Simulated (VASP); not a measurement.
# Ti (I4/mmm) in VASP: single point with r2SCAN

Aim: the single point of Ti with r2SCAN.

Program: VASP 6.6.1. These are calculated values, not measurements. Logs are shortened: lines on timing, memory, paths and dates and some standing lists are left out, and cuts for length are marked.

### Step 1. The cell of the first run

Symmetry: I4/mmm, No. 139, tetragonal system. Conventional cell: a = 2.727 Å, b = 2.727 Å, c = 4.263 Å, α = 90.00°, β = 90.00°, γ = 90.00°. Ti (site symmetry 4/mmm) has 12 Ti at 2.73 to 2.87 Å within 3.6 Å.

### Step 2. Single point, r2SCAN (strain -0.050 along x and y, +0.050 along z)

The input, POSCAR:

```
Ti
1.0
    0.0000000000      1.9285000000      2.1315000000
    1.9285000000      0.0000000000      2.1315000000
    1.9285000000      1.9285000000      0.0000000000
Ti
1
Direct
    0.0000000000      0.0000000000      0.0000000000
```

The input, INCAR.step1:

```
PREC = Accurate ; ENCUT = 520
ISMEAR = 0 ; SIGMA = 0.15
LREAL = False ; LASPH = True
NELM = 60 ; NBANDS = 12
GGA = PE ; ALGO = Normal
EDIFF = 1E-4 ; LWAVE = True
LCHARG = False
```

The input, INCAR.step2:

```
PREC = Accurate ; ENCUT = 520
EDIFF = 1E-6 ; ISMEAR = 0
SIGMA = 0.15 ; LREAL = False
LASPH = True ; NELM = 60
ALGO = Normal ; ISIF = 2
LWAVE = False ; LCHARG = False
METAGGA = R2SCAN ; LMIXTAU = True
NBANDS = 12 ; ISTART = 1
```

The input, KPOINTS:

```
regular mesh
0
Gamma
  20 20 20
```

Potentials or basis: VASP PAW PBE potentials, release 64 (Ti_sv).

Run with:

```console
$ cat potpaw_PBE.64/Ti_sv/POTCAR > POTCAR
$ cp INCAR.step1 INCAR
$ mpirun -np 1 vasp_std > vasp.out
$ cp INCAR.step2 INCAR
$ mpirun -np 1 vasp_std > vasp.out
```

OUTCAR:

```text
PREC = Accurate
   ENCUT = 520
   EDIFF = 1E-6
   ISMEAR = 0
   LREAL = False
   LASPH = True
   NELM = 60
   ISIF = 2
   METAGGA = R2SCAN
   ISTART = 1

 ion  position               nearest neighbor table
   1  0.000  0.000  0.000-

  LATTYP: Found a body centered tetragonal cell.
 ALAT       =     2.7273108550
 C/A-ratio  =     1.5630781479

  Lattice vectors:

 A1 = (  -1.9285000000,   0.0000000000,   2.1315000000)
 A2 = (   1.9285000000,   0.0000000000,   2.1315000000)
 A3 = (   0.0000000000,   1.9285000000,  -2.1315000000)

Analysis of symmetry for initial positions (statically):
=====================================================================
 Subroutine PRICEL returns:
 Original cell was already a primitive cell.

 Routine SETGRP: Setting up the symmetry group for a
 body centered tetragonal supercell.

 Subroutine GETGRP returns: Found 16 space group operations
 (whereof 16 operations were pure point group operations)
 out of a pool of 16 trial point group operations.

The static configuration has the point symmetry D_4h.

Analysis of symmetry for dynamics (positions and initial velocities):
=====================================================================
 Subroutine PRICEL returns:
 Original cell was already a primitive cell.

 Routine SETGRP: Setting up the symmetry group for a
 body centered tetragonal supercell.

 Subroutine GETGRP returns: Found 16 space group operations
 (whereof 16 operations were pure point group operations)
 out of a pool of 16 trial point group operations.

The dynamic configuration has the point symmetry D_4h.

 Subroutine INISYM returns: Found 16 space group operations
 (whereof 16 operations are pure point group operations),
 and found     1 'primitive' translations

----------------------------------------------------------------------------------------

                                     Primitive cell

  volume of cell :      15.8546

  direct lattice vectors                    reciprocal lattice vectors
     0.000000000  1.928500000  2.131500000    -0.259268862  0.259268862  0.234576589
     1.928500000  0.000000000  2.131500000     0.259268862 -0.259268862  0.234576589
     1.928500000  1.928500000  0.000000000     0.259268862  0.259268862 -0.234576589

  length of vectors
     2.874439858  2.874439858  2.727310855     0.435277913  0.435277913  0.435277913

  position of ions in fractional coordinates (direct lattice)
     0.000000000  0.000000000  0.000000000

  ion indices of the primitive-cell ions
   primitive index   ion index
                 1           1

----------------------------------------------------------------------------------------

 KPOINTS: regular mesh

Automatic generation of k-mesh.
 Grid dimensions read from file:
 generate k-points for:   20   20   20

 Generating k-lattice:

  Cartesian coordinates                     Fractional coordinates (reciprocal lattice)
    -0.012963443  0.012963443  0.011728829     0.050000000  0.000000000  0.000000000
     0.012963443 -0.012963443  0.011728829     0.000000000  0.050000000  0.000000000
     0.012963443  0.012963443 -0.011728829     0.000000000  0.000000000  0.050000000

  Length of vectors
     0.021763896  0.021763896  0.021763896

  Shift w.r.t. Gamma in fractional coordinates (k-lattice)
     0.000000000  0.000000000  0.000000000

 Subroutine IBZKPT returns following result:
 ===========================================

 Found    641 irreducible k-points:

 Following reciprocal coordinates:
            Coordinates               Weight
  0.000000  0.000000  0.000000      1.000000
  0.050000  0.000000  0.000000      8.000000
  0.100000  0.000000  0.000000      8.000000
  0.150000  0.000000  0.000000      8.000000
  0.200000  0.000000  0.000000      8.000000
  0.250000  0.000000  0.000000      8.000000
[... 16 lines left out ...]
 -0.400000  0.050000  0.000000      8.000000
 -0.350000  0.050000  0.000000      8.000000
 [... further k-points ...]
   k-points           NKPTS =    641   k-points in BZ     NKDIM =    641   number of bands    NBANDS=     12
   number of dos      NEDOS =    301   number of ions     NIONS =      1
   total plane-waves  NPLWV =  11520
   dimension x,y,z NGX =    24 NGY =   24 NGZ =   20
   dimension x,y,z NGXF=    48 NGYF=   48 NGZF=   40
   ions per type =               1
   NGX,Y,Z   is equivalent  to a cutoff of  13.88, 13.88, 12.19 a.u.
   NGXF,Y,Z  is equivalent  to a cutoff of  27.76, 27.76, 24.38 a.u.
 SYSTEM =  unknown system
   PREC   = accura    normal or accurate (medium, high low for compatibility)
   ISTART =      1    job   : 0-new  1-cont  2-samecut
   ICHARG =      0    charge: 1-file 2-atom 10-const
   ISPIN  =      1    spin polarized calculation?
   LNONCOLLINEAR =      F non collinear calculations
   LSORBIT =      F    spin-orbit coupling
   LASPH  =      T    aspherical Exc in radial PAW
   ENCUT  =  520.0 eV  38.22 Ry    6.18 a.u.   5.34  5.34  5.07*2*pi/ulx,y,z
   NELM   =     60;   NELMIN=  2; NELMDL=  0     # of ELM steps
   EDIFF  = 0.1E-05   stopping-criterion for ELM
   LREAL  =      F    real-space projection
   EDIFFG = 0.1E-04   stopping-criterion for IOM
   NSW    =      0    number of steps for IOM
   IBRION =     -1    ionic relax: 0-MD 1-quasi-New 2-CG
   NFREE  =      0    steps in history (QN), initial steepest desc. (CG)
   ISIF   =      2    stress and relaxation
   ISYM   =      2    0-nonsym 1-usesym 2-fastsym
   POTIM  = 0.5000    time-step for ionic-motion
   TEBEG  =    0.0;   TEEND  =   0.0 temperature during run
   PSTRESS=    0.0 pullay stress
   NELECT =      12.0000    total number of electrons
   NUPDOWN=      -1.0000    fix difference up-down
   EMIN   =  10.00;   EMAX   =-10.00  energy-range for DOS
   EFERMI =   0.00;   METHOD = LEGACY
   ISMEAR =     0;   SIGMA  =   0.15  broadening in eV -4-tet -1-fermi 0-gaus
   EFERMI_NEDOS =   21; number of points for ismear=-14 and -15
   IALGO  =     38    algorithm
   IMIX   =      4    mixing-type and parameters
     AMIX     =   0.40;   BMIX     =  1.00
     AMIX_MAG =   1.60;   BMIX_MAG =  1.00
  volume/ion in A,a.u.               =      15.85       106.99
  Fermi-wavevector in a.u.,A,eV,Ry     =   1.491937  2.819351 30.284866  2.225875
  Thomas-Fermi vector in A             =   2.604528
   LORBIT       =      0    0 simple, 1 ext, 2 COOP (PROOUT), +10 PAW based schemes
   METAGGA = R2SCAN    functional components
   LHFCALC =     F    Hartree Fock is set to
   AEXX    =    0.0000 exact exchange contribution
   IVDW    =     0    specifies the selected vdW correction
   LEPSILON=     F    determine dielectric tensor
   LRPA    =     F    only Hartree local field effects (RPA)
 non-spin polarized calculation
 Gauss-broadening in eV      SIGMA  =   0.15
  energy-cutoff  :      520.00
  volume of cell :       15.85
 maximum number of plane-waves:       438
 NGX is ok and might be reduce to    24

 number of electron      12.0000000 magnetization

 Free energy of the ion-electron system (eV)
  ---------------------------------------------------
  ext. energy  EPLUGINS =         0.00000000
  ---------------------------------------------------
  free energy    TOTEN  =       -12.82211218 eV

  energy without entropy =      -12.80376343  energy(sigma->0) =      -12.81293781

 E-fermi :   9.2221     XC(G=0): -12.8843

 val. band max:        9.2204681897   @ k =   0.2500   0.0500   0.2000
 cond. band min:       9.2256870805   @ k =  -0.2500   0.4000   0.2000
 fundamental gap:      0.0052188907
 Fermi energy:         9.2221429567

 k-point     1 :       0.0000    0.0000    0.0000
  band No.  band energies     occupation
      1     -49.6388      2.00000
      2     -24.3249      2.00000
      3     -24.3130      2.00000
      4     -24.3130      2.00000
      5       2.5978      2.00000
      6       9.7408      0.00000
      7      10.6678      0.00000
      8      10.6678      0.00000
      9      11.7070      0.00000
     10      12.8039      0.00000
     11      25.7124      0.00000
     12      29.0425      0.00000

 k-point     2 :       0.0500    0.0000    0.0000
  band No.  band energies     occupation
      1     -49.6343      2.00000
      2     -24.3416      2.00000
      3     -24.3248      2.00000
      4     -24.3144      2.00000
      5       2.6901      2.00000
      6       9.7555      0.00000
      7      10.6201      0.00000
      8      10.7021      0.00000
      9      11.6963      0.00000
     10      12.7691      0.00000
     11      25.8010      0.00000
     12      28.9323      0.00000

 k-point     3 :       0.1000    0.0000    0.0000
  band No.  band energies     occupation
      1     -49.6210      2.00000
      2     -24.4106      2.00000
      3     -24.3380      2.00000
      4     -24.3184      2.00000
      5       2.9611      2.00000
      6       9.7726      0.00000
      7      10.5002      0.00000
      8      10.7977      0.00000
      9      11.6857      0.00000
     10      12.6757      0.00000
     11      26.0049      0.00000
     12      28.3132      0.00000

 k-point     4 :       0.1500    0.0000    0.0000
  band No.  band energies     occupation
      1     -49.6004      2.00000
      2     -24.5190      2.00000
      3     -24.3569      2.00000
      4     -24.3247      2.00000
      5       3.3933      2.00000
      6       9.7165      0.00000
      7      10.3746      0.00000
      8      10.9300      0.00000
      9      11.7316      0.00000
     10      12.5581      0.00000
     11      26.0420      0.00000
     12      27.2568      0.00000

 k-point     5 :       0.2000    0.0000    0.0000
  band No.  band energies     occupation
      1     -49.5743      2.00000
      2     -24.6541      2.00000
      3     -24.3803      2.00000
      4     -24.3326      2.00000
      5       3.9548      2.00000
      6       9.5485      0.00209
      7      10.2818      0.00000
      8      11.0490      0.00000
      9      11.8943      0.00000
     10      12.4769      0.00000
     11      25.1665      0.00000
     12      26.7594      0.00000
[... 228 lines left out ...]
      1     -49.4496      2.00000
      2     -25.2527      2.00000
      3     -24.5023      2.00000
      4     -24.3735      2.00000
      5       6.3829      2.00000
      6       9.6099      0.00026
      7       9.9727      0.00000
      8      10.7511      0.00000
      9      13.3252      0.00000
     10      13.7786      0.00000
     11      18.9431      0.00000
     12      24.5174      0.00000

 k-point    22 :      -0.4500    0.0500    0.0000
  band No.  band energies     occupation
      1     -49.4499      2.00000
      2     -25.2535      2.00000
      3     -24.5023      2.00000
      4     -24.3692      2.00000
      5       6.3803      2.00000
      6       9.6872      0.00001
      7       9.8707      0.00000
      8      10.7442      0.00000
      9      13.2474      0.00000
     10      13.8446      0.00000
     11      18.9976      0.00000
     12      24.5182      0.00000

 k-point    23 :      -0.4000    0.0500    0.0000
  band No.  band energies     occupation
      1     -49.4593      2.00000
      2     -25.2113      2.00000
      3     -24.4939      2.00000
      4     -24.3624      2.00000
      5       6.2774      2.00000
      6       9.5627      0.00133
      7       9.7975      0.00000
      8      10.7929      0.00000
      9      13.0670      0.00000
     10      13.7066      0.00000
     11      19.6086      0.00000
     12      24.7220      0.00000

 k-point    24 :      -0.3500    0.0500    0.0000
  band No.  band energies     occupation
      1     -49.4769      2.00000
      2     -25.1296      2.00000
      3     -24.4778      2.00000
      4     -24.3538      2.00000
      5       6.0153      2.00000
      6       9.2595      0.72501
      7       9.9195      0.00000
      8      10.8896      0.00000
      9      12.8152      0.00000
     10      13.4021      0.00000
     11      20.6221      0.00000
     12      25.1009      0.00000

 [... further k-points ...]

------------------------ aborting loop because EDIFF is reached ----------------------------------------

  FORCE on cell =-STRESS in cart. coord.  units (eV):
  Direction    XX          YY          ZZ          XY          YZ          ZX
  --------------------------------------------------------------------------------------
  -------------------------------------------------------------------------------------
  Total        1.2580807      1.2580807      1.0143959      0.0000000      0.0000000      0.0000000
  in kB      127.1348025    127.1348025    102.5093465      0.0000000      0.0000000      0.0000000
  external PRESSURE =     118.9263172 kB  Pullay stress =       0.0000000 kB

 VOLUME and BASIS-vectors are now :
 -----------------------------------------------------------------------------
  energy-cutoff  :      520.00
  volume of cell :       15.85
      direct lattice vectors                 reciprocal lattice vectors
     0.000000000  1.928500000  2.131500000    -0.259268862  0.259268862  0.234576589
     1.928500000  0.000000000  2.131500000     0.259268862 -0.259268862  0.234576589
     1.928500000  1.928500000  0.000000000     0.259268862  0.259268862 -0.234576589

 POSITION                                       TOTAL-FORCE (eV/Angst)
 -----------------------------------------------------------------------------------
      0.00000      0.00000      0.00000         0.000000      0.000000      0.000000
 -----------------------------------------------------------------------------------
    total drift:                                0.000000      0.000000     -0.000000

  FREE ENERGIE OF THE ION-ELECTRON SYSTEM (eV)
  ---------------------------------------------------
  free  energy   TOTEN  =       -12.8221121841 eV

  energy  without entropy=      -12.8037634303  energy(sigma->0) =      -12.81293781
```

Run time: 5.9 min. Hardware: 1 thread of Intel Xeon Platinum 8375C at 2.90GHz (Ice Lake), shared host; peak memory 0.23 GiB.

What came out:

```yaml
Free_energy: -12.8221 eV
Pressure: 11.9 GPa
Band_gap_on_the_k_mesh: zero (bands 6 and 7 overlap by 1.52 eV)
```

Stress tensor (GPa, compression positive):
```
12.71  0.00  0.00
 0.00 12.71  0.00
 0.00  0.00 10.25
```

Levels at points of the mesh, in eV from the Fermi level:
```csv
k point,band 4,band 5,band 6,band 7,band 8,band 9
"(0.00, 0.00, 0.00)",-33.54,-6.62,0.52,1.45,1.45,2.48
"(0.50, 0.00, 0.00)",-33.59,-2.90,0.54,0.78,1.47,4.09
"(0.50, 0.50, 0.00)",-33.77,-2.95,-1.82,1.97,4.39,4.53
"(0.50, 0.00, 0.50)",-33.81,-3.00,-2.05,4.07,4.17,4.23
```

Caveat: the cell differs from its parent crystal (strain -0.050 along x and y, +0.050 along z); the cell stands under pressure; the PAW data sets were made with another functional, which shifts forces and pressure a little.
